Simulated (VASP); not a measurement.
# KSi32 (a cell with a defect) in VASP: single point with r2SCAN

Aim: the single point of KSi32 (a cell with a defect) with r2SCAN.

Everything below comes from runs of VASP 6.6.1. Logs are shortened: lines on timing, memory, paths and dates and some standing lists are left out, and cuts for length are marked.

### Step 1. The cell of the first run

The cell holds a defect, 33 atoms: a = 9.474 Å, b = 9.474 Å, c = 9.474 Å, α = 109.47°, β = 109.47°, γ = 109.47°.

### Step 2. Single point, r2SCAN

Input file POSCAR:

```
KSi32
1.0
   -5.4697269700      5.4697269700      5.4697269700
    5.4697269700     -5.4697269700      5.4697269700
    5.4697269700      5.4697269700     -5.4697269700
Si K
32 1
Direct
   -0.0033961200     -0.0004292900      0.2458524900
    0.0024715600      0.2488105200      0.0024773100
    0.0024628300      0.5024997000      0.7487673600
   -0.0033995300      0.7458713400      0.4995400700
    0.2458309600     -0.0004315900     -0.0033938700
    0.2503090100      0.2532775600      0.7532455600
    0.2458386200      0.4966383400      0.4995358200
    0.2273532900      0.7273908800      0.2273478900
    0.4995200100     -0.0004309100      0.7717107900
    0.4995314000      0.2717474300      0.4995241300
    0.4995367200      0.4966397600      0.2458343800
    0.4995335800      0.7458727800     -0.0034002800
    0.7717111900     -0.0004272700      0.4995410600
    0.7532327000      0.2532665700      0.2503018500
    0.7487611500      0.5024999000      0.0024662700
    0.7532372700      0.7503431900      0.7532397300
    0.0148206300     -0.0004253200      0.4995524700
   -0.0004628200      0.2495681700      0.2495411900
   -0.0157566400      0.4842823700     -0.0157529600
   -0.0004665200      0.7495684400      0.7495378800
    0.2403462000     -0.0004310200      0.2403519400
    0.2495362900      0.2495706300     -0.0004589800
    0.2495327100      0.4995698200      0.7495346600
    0.2403404900      0.7403790800      0.4995251800
    0.4995279500     -0.0004281700      0.0148192900
    0.4995314700      0.2587564500      0.7587115200
    0.4995387800      0.5148629000      0.4995350100
    0.4995361300      0.7403876800      0.2403475400
    0.7587177400     -0.0004213700      0.7587309200
    0.7587167700      0.2587511300      0.4995329500
    0.7495366600      0.4995693000      0.2495376600
    0.7495372000      0.7495731000     -0.0004603400
    0.4995257800     -0.0004349700      0.4995294600
```

Input file INCAR.step1:

```
SYSTEM = KSi32
ALGO = Normal
EDIFF = 1E-5
ENCUT = 440
GGA = PE
GGA_COMPAT = .FALSE.
ISMEAR = -1
LASPH = .TRUE.
LCHARG = .FALSE.
LREAL = Auto
LWAVE = .TRUE.
NBANDS = 90
NELECT = 136.0
NELM = 120
PREC = Accurate
SIGMA = 0.01
```

Input file INCAR.step2:

```
SYSTEM = KSi32
ALGO = Normal
EDIFF = 1E-6
ENCUT = 440
GGA_COMPAT = .FALSE.
ISIF = 2
ISMEAR = -1
ISTART = 1
LASPH = .TRUE.
LCHARG = .FALSE.
LMIXTAU = .TRUE.
LREAL = Auto
LWAVE = .FALSE.
METAGGA = R2SCAN
NBANDS = 90
NELECT = 136.0
NELM = 120
PREC = Accurate
SIGMA = 0.01
```

Input file KPOINTS:

```
Automatic mesh
0
Gamma
  1 1 1
  0.25 0.25 0.25
```

Potentials or basis: VASP PAW PBE potentials, release 64 (Si, K_sv).

Launch:

```console
> cat potpaw_PBE.64/Si/POTCAR potpaw_PBE.64/K_sv/POTCAR > POTCAR
> cp INCAR.step1 INCAR
> mpirun -np 1 vasp_std > vasp.out
> cp INCAR.step2 INCAR
> mpirun -np 1 vasp_std > vasp.out
```

OUTCAR:

```text
SYSTEM = KSi32
   EDIFF = 1E-6
   ENCUT = 440
   ISIF = 2
   ISMEAR = -1
   ISTART = 1
   LASPH = .TRUE.
   LREAL = Auto
   METAGGA = R2SCAN
   NELECT = 136.0
   NELM = 120
   PREC = Accurate

 ion  position               nearest neighbor table
   1  0.997  1.000  0.246-  21 2.33  18 2.35  32 2.35  17 2.35
   2  0.002  0.249  0.002-  29 2.33  18 2.35  22 2.35  19 2.35
   3  0.002  0.502  0.749-  30 2.33  20 2.35  23 2.35  19 2.35
   4  0.997  0.746  0.500-  24 2.33  20 2.35  31 2.35  17 2.35
   5  0.246  1.000  0.997-  21 2.33  20 2.35  22 2.35  25 2.35
   6  0.250  0.253  0.753-  26 2.33  23 2.35  22 2.35  17 2.35
   7  0.246  0.497  0.500-  24 2.33  18 2.35  23 2.35  27 2.35
   8  0.227  0.727  0.227-  19 2.30  21 2.50  28 2.50  24 2.50  33 2.58
   9  0.500  1.000  0.772-  25 2.30  26 2.50  24 2.50  29 2.50  33 2.58
  10  0.500  0.272  0.500-  27 2.30  21 2.50  30 2.50  26 2.50  33 2.58
  11  0.500  0.497  0.246-  28 2.33  22 2.35  31 2.35  27 2.35
  12  0.500  0.746  0.997-  28 2.33  23 2.35  32 2.35  25 2.35
  13  0.772  1.000  0.500-  17 2.30  30 2.50  28 2.50  29 2.50  33 2.58
  14  0.753  0.253  0.250-  30 2.33  31 2.35  18 2.35  25 2.35
  15  0.749  0.502  0.002-  26 2.33  31 2.35  32 2.35  19 2.35
  16  0.753  0.750  0.753-  29 2.33  20 2.35  32 2.35  27 2.35
  17  0.015  1.000  0.500-  13 2.30   4 2.35   1 2.35   6 2.35
  18  1.000  0.250  0.250-   7 2.35   2 2.35   1 2.35  14 2.35
  19  0.984  0.484  0.984-   8 2.30   3 2.35   2 2.35  15 2.35
  20  1.000  0.750  0.750-   4 2.35   3 2.35  16 2.35   5 2.35
  21  0.240  1.000  0.240-   5 2.33   1 2.33  10 2.50   8 2.50  33 2.84
  22  0.250  0.250  1.000-  11 2.35   6 2.35   5 2.35   2 2.35
  23  0.250  0.500  0.750-   6 2.35  12 2.35   7 2.35   3 2.35
  24  0.240  0.740  0.500-   4 2.33   7 2.33   8 2.50   9 2.50  33 2.84
  25  0.500  1.000  0.015-   9 2.30   5 2.35  14 2.35  12 2.35
  26  0.500  0.259  0.759-   6 2.33  15 2.33   9 2.50  10 2.50  33 2.84
  27  0.500  0.515  0.500-  10 2.30  11 2.35   7 2.35  16 2.35
  28  0.500  0.740  0.240-  12 2.33  11 2.33  13 2.50   8 2.50  33 2.84
  29  0.759  1.000  0.759-   2 2.33  16 2.33  13 2.50   9 2.50  33 2.84
  30  0.759  0.259  0.500-  14 2.33   3 2.33  13 2.50  10 2.50  33 2.84
  31  0.750  0.500  0.250-  11 2.35  14 2.35   4 2.35  15 2.35
  32  0.750  0.750  1.000-  16 2.35  15 2.35  12 2.35   1 2.35
  33  0.500  1.000  0.500-   8 2.58  13 2.58   9 2.58  10 2.58  21 2.84  24 2.84  26 2.84  28 2.84
                            30 2.84  29 2.84

  LATTYP: Found a body centered cubic cell.
 ALAT       =    10.9394539400

  Lattice vectors:

 A1 = (  -5.4697269700,   5.4697269700,   5.4697269700)
 A2 = (   5.4697269700,  -5.4697269700,   5.4697269700)
 A3 = (   5.4697269700,   5.4697269700,  -5.4697269700)

Analysis of symmetry for initial positions (statically):
=====================================================================
 Subroutine PRICEL returns:
 Original cell was already a primitive cell.

 Routine SETGRP: Setting up the symmetry group for a
 body centered cubic supercell.

 Subroutine GETGRP returns: Found  1 space group operations
 (whereof  1 operations were pure point group operations)
 out of a pool of 48 trial point group operations.

The static configuration has the point symmetry C_1 .

Analysis of symmetry for dynamics (positions and initial velocities):
=====================================================================
 Subroutine PRICEL returns:
 Original cell was already a primitive cell.

 Routine SETGRP: Setting up the symmetry group for a
 body centered cubic supercell.

 Subroutine GETGRP returns: Found  1 space group operations
 (whereof  1 operations were pure point group operations)
 out of a pool of 48 trial point group operations.

The dynamic configuration has the point symmetry C_1 .

 Subroutine INISYM returns: Found  1 space group operations
 (whereof  1 operations are pure point group operations),
 and found     1 'primitive' translations

----------------------------------------------------------------------------------------

                                     Primitive cell

  volume of cell :     654.5713

  direct lattice vectors                    reciprocal lattice vectors
    -5.469726970  5.469726970  5.469726970     0.000000000  0.091412241  0.091412241
     5.469726970 -5.469726970  5.469726970     0.091412241  0.000000000  0.091412241
     5.469726970  5.469726970 -5.469726970     0.091412241  0.091412241  0.000000000

  length of vectors
     9.473845016  9.473845016  9.473845016     0.129276431  0.129276431  0.129276431

  position of ions in fractional coordinates (direct lattice)
     0.996603880  0.999570710  0.245852490
     0.002471560  0.248810520  0.002477310
     0.002462830  0.502499700  0.748767360
     0.996600470  0.745871340  0.499540070
     0.245830960  0.999568410  0.996606130
     0.250309010  0.253277560  0.753245560
[... 25 lines left out ...]
     0.749537200  0.749573100  0.999539660
     0.499525780  0.999565030  0.499529460

  ion indices of the primitive-cell ions
   primitive index   ion index
                 1           1
                 2           2
                 3           3
                 4           4
                 5           5
                 6           6
[... 25 lines left out ...]
                32          32
                33          33

----------------------------------------------------------------------------------------

 KPOINTS: Automatic mesh

Automatic generation of k-mesh.
 Grid dimensions read from file:
 generate k-points for:    1    1    1

 Generating k-lattice:

  Cartesian coordinates                     Fractional coordinates (reciprocal lattice)
     0.000000000  0.091412241  0.091412241     1.000000000  0.000000000  0.000000000
     0.091412241  0.000000000  0.091412241     0.000000000  1.000000000  0.000000000
     0.091412241  0.091412241  0.000000000     0.000000000  0.000000000  1.000000000

  Length of vectors
     0.129276431  0.129276431  0.129276431

  Shift w.r.t. Gamma in fractional coordinates (k-lattice)
     0.250000000  0.250000000  0.250000000

 Subroutine IBZKPT returns following result:
 ===========================================

 Found      1 irreducible k-points:

 Following reciprocal coordinates:
            Coordinates               Weight
  0.250000  0.250000  0.250000      2.000000
   k-points           NKPTS =      1   k-points in BZ     NKDIM =      1   number of bands    NBANDS=     90
   number of dos      NEDOS =    301   number of ions     NIONS =     33
   total plane-waves  NPLWV = 343000
   dimension x,y,z NGX =    70 NGY =   70 NGZ =   70
   dimension x,y,z NGXF=   140 NGYF=  140 NGZF=  140
   ions per type =              32   1
   NGX,Y,Z   is equivalent  to a cutoff of  12.28, 12.28, 12.28 a.u.
   NGXF,Y,Z  is equivalent  to a cutoff of  24.57, 24.57, 24.57 a.u.
 SYSTEM =  KSi32
   PREC   = accura    normal or accurate (medium, high low for compatibility)
   ISTART =      1    job   : 0-new  1-cont  2-samecut
   ICHARG =      0    charge: 1-file 2-atom 10-const
   ISPIN  =      1    spin polarized calculation?
   LNONCOLLINEAR =      F non collinear calculations
   LSORBIT =      F    spin-orbit coupling
   LASPH  =      T    aspherical Exc in radial PAW
   ENCUT  =  440.0 eV  32.34 Ry    5.69 a.u.  16.20 16.20 16.20*2*pi/ulx,y,z
   NELM   =    120;   NELMIN=  2; NELMDL=  0     # of ELM steps
   EDIFF  = 0.1E-05   stopping-criterion for ELM
   LREAL  =      T    real-space projection
   EDIFFG = 0.1E-04   stopping-criterion for IOM
   NSW    =      0    number of steps for IOM
   IBRION =     -1    ionic relax: 0-MD 1-quasi-New 2-CG
   NFREE  =      0    steps in history (QN), initial steepest desc. (CG)
   ISIF   =      2    stress and relaxation
   ISYM   =      2    0-nonsym 1-usesym 2-fastsym
   POTIM  = 0.5000    time-step for ionic-motion
   TEBEG  =    0.0;   TEEND  =   0.0 temperature during run
   PSTRESS=    0.0 pullay stress
   NELECT =     136.0000    total number of electrons
   NUPDOWN=      -1.0000    fix difference up-down
   EMIN   =  10.00;   EMAX   =-10.00  energy-range for DOS
   EFERMI =   0.00;   METHOD = LEGACY
   ISMEAR =    -1;   SIGMA  =   0.01  broadening in eV -4-tet -1-fermi 0-gaus
   EFERMI_NEDOS =   21; number of points for ismear=-14 and -15
   IALGO  =     38    algorithm
   IMIX   =      4    mixing-type and parameters
     AMIX     =   0.40;   BMIX     =  1.00
     AMIX_MAG =   1.60;   BMIX_MAG =  1.00
  volume/ion in A,a.u.               =      19.84       133.86
  Fermi-wavevector in a.u.,A,eV,Ry     =   0.969621  1.832319 12.791728  0.940165
  Thomas-Fermi vector in A             =   2.099689
   LORBIT       =      0    0 simple, 1 ext, 2 COOP (PROOUT), +10 PAW based schemes
   METAGGA = R2SCAN    functional components
   LHFCALC =     F    Hartree Fock is set to
   AEXX    =    0.0000 exact exchange contribution
   IVDW    =     0    specifies the selected vdW correction
   LEPSILON=     F    determine dielectric tensor
   LRPA    =     F    only Hartree local field effects (RPA)
 non-spin polarized calculation
  energy-cutoff  :      440.00
  volume of cell :      654.57
 maximum number of plane-waves:     13700
 NGX is ok and might be reduce to    64

 number of electron     136.0000002 magnetization

 Free energy of the ion-electron system (eV)
  ---------------------------------------------------
  ext. energy  EPLUGINS =         0.00000000
  ---------------------------------------------------
  free energy    TOTEN  =      -286.43821769 eV

  energy without entropy =     -286.43821769  energy(sigma->0) =     -286.43821769

 E-fermi :   5.2727     XC(G=0):  -9.8702

 val. band max:        4.9252445430   @ k =   0.2500   0.2500   0.2500
 cond. band min:       7.2030224773   @ k =   0.2500   0.2500   0.2500
 fundamental gap:      2.2777779343
 Fermi energy:         5.2726755480

 k-point     1 :       0.2500    0.2500    0.2500
  band No.  band energies     occupation
      1     -25.6948      2.00000
      2      -9.1084      2.00000
      3      -9.1084      2.00000
      4      -9.1083      2.00000
      5      -5.8347      2.00000
      6      -5.8347      2.00000
[... 72 lines left out ...]
     79       7.5553      0.00000
     80       7.6743      0.00000
 [bands above 80 left out]

------------------------ aborting loop because EDIFF is reached ----------------------------------------

  FORCE on cell =-STRESS in cart. coord.  units (eV):
  Direction    XX          YY          ZZ          XY          YZ          ZX
  --------------------------------------------------------------------------------------
  -------------------------------------------------------------------------------------
  Total        1.2713231      1.2704014      1.2713019      0.0032008      0.0026850      0.0018193
  in kB        3.1117849      3.1095291      3.1117331      0.0078344      0.0065719      0.0044532
  external PRESSURE =       3.1110157 kB  Pullay stress =       0.0000000 kB

 VOLUME and BASIS-vectors are now :
 -----------------------------------------------------------------------------
  energy-cutoff  :      440.00
  volume of cell :      654.57
      direct lattice vectors                 reciprocal lattice vectors
    -5.469726970  5.469726970  5.469726970     0.000000000  0.091412241  0.091412241
     5.469726970 -5.469726970  5.469726970     0.091412241  0.000000000  0.091412241
     5.469726970  5.469726970 -5.469726970     0.091412241  0.091412241  0.000000000

 POSITION                                       TOTAL-FORCE (eV/Angst)
 -----------------------------------------------------------------------------------
      1.36097      1.32852      9.57378        -0.008140      0.017596      0.006704
      1.36096     -1.33386      1.36089        -0.006762     -0.017739     -0.006670
      6.83062      1.36049     -1.33355        -0.006806     -0.006530     -0.017359
      1.36093      4.10377      6.79850        -0.008030      0.006624      0.018192
      9.57390      1.32843      1.36083         0.006516      0.017881     -0.007649
      4.13628      4.10381     -1.36557        -0.018506      0.006551      0.007162
[... 25 lines left out ...]
      5.46741      5.46701      2.73252         0.000818      0.001006      0.000214
      5.46737     -0.00279      5.46733         0.001492      0.002001      0.001353
 -----------------------------------------------------------------------------------
    total drift:                               -0.000136     -0.000168      0.000595

  FREE ENERGIE OF THE ION-ELECTRON SYSTEM (eV)
  ---------------------------------------------------
  free  energy   TOTEN  =      -286.4382176920 eV

  energy  without entropy=     -286.4382176920  energy(sigma->0) =     -286.43821769
```

It took 7.9 min on 1 thread of Intel Xeon 8481C, shared host; peak memory 0.76 GiB.

Results:

```
Free energy   : -286.4382 eV
Largest force : 0.081 eV/Å
```

Forces on the atoms (eV/Å):
```
Si  -0.008  0.018  0.007
Si  -0.007 -0.018 -0.007
Si  -0.007 -0.007 -0.017
Si  -0.008  0.007  0.018
Si   0.007  0.018 -0.008
Si  -0.019  0.007  0.007
Si   0.007 -0.008  0.018
Si  -0.040 -0.040 -0.040
Si   0.038  0.039 -0.038
Si   0.039 -0.038  0.038
Si   0.018 -0.008  0.007
Si   0.018  0.007 -0.008
Si  -0.038  0.039  0.038
Si   0.007  0.007 -0.018
Si  -0.017 -0.006 -0.006
Si   0.008 -0.019  0.007
Si   0.036 -0.036 -0.036
Si   0.000  0.001  0.001
Si   0.033  0.032  0.033
Si   0.000  0.001  0.001
Si   0.000 -0.080  0.000
Si   0.001  0.001  0.000
Si   0.001  0.001  0.001
Si   0.000  0.000 -0.080
Si  -0.036 -0.036  0.037
Si   0.081 -0.001 -0.001
Si  -0.036  0.037 -0.036
Si  -0.080  0.000  0.000
Si  -0.001  0.081 -0.001
Si   0.000 -0.001  0.081
Si   0.001  0.000  0.001
Si   0.001  0.001  0.000
K    0.001  0.002  0.001
```

Caveat: the k points lie up to 0.81 Å⁻¹ apart, too coarse for converged energies, forces and pressures; the cell carries a net charge on a neutralising background, which shifts energy and pressure; the cell is charged against a uniform background, so pressure and absolute levels hang on convention; the PAW data sets were made with another functional, which shifts forces and pressure a little.
